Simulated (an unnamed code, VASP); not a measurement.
Two plane-wave programs on Cs2Ta

```
Cs Ta
1.0
     6.70918    0.00000    0.00000
    -3.35459    5.81032    0.00000
     0.00000    0.00000    3.24250
Cs Ta
2 1
Cartesian
  0.0000 3.8735 1.6212
  3.3546 1.9368 1.6212
  0.0000 0.0000 0.0000
```

Alike in both runs: functional PBE; k mesh 6 × 6 × 4; occupations gaussian, width 0.1 eV; no spin polarisation.

The unnamed code relaxed the structure, and its values are those at the end. VASP's run is a single point on that final structure, the one shown.

|  | VASP | unnamed code |
| --- | --- | --- |
| version | VASP 6.6.1 | unnamed code |
| potentials or method | VASP PAW PBE potentials, release 64 (Cs_sv, Ta_pv) | scalar-relativistic, plane waves, PAW |
| plane-wave cutoff (eV) | 520 | 420 |
| valence electrons in the cell | 29 | 31 |

The unnamed code gave:

| Property | Result |
| --- | --- |
| gap on the k mesh at the Fermi level (eV) | none |
| pressure (GPa) | -0.1 |

Task: Which values does VASP return?

Result: gap on the k mesh at the Fermi level (eV): none; pressure (GPa): 0.0.

A gap of «none» marks a metal or a gap that the smearing closes. VASP's potentials hold 29 valence electrons a cell and the unnamed code's 31, so a difference there can come from the potentials and not from the codes.

The k mesh is coarse, so the values compare programs but aren't converged. Neither program's run includes spin-orbit coupling.

Run times:

|  | unnamed code | VASP |
| --- | --- | --- |
| wall time | 26 s | not given |
| run on | 1 thread | 1 core |
| processor | Arm Neoverse V1 | Intel Xeon 8259CL |
| launch command | `dft run input.yaml --threads 1 --pin off --max-ram 2560MiB --backend cpu --events-out ev --progress --plain --runs-dir out` | `mpirun -np 1 vasp_std > vasp.out` |

Each time is that of a single run on a shared host, so it is rough. The unnamed code's time covers its whole relaxation, of 7 steps. The unnamed code was a development build.
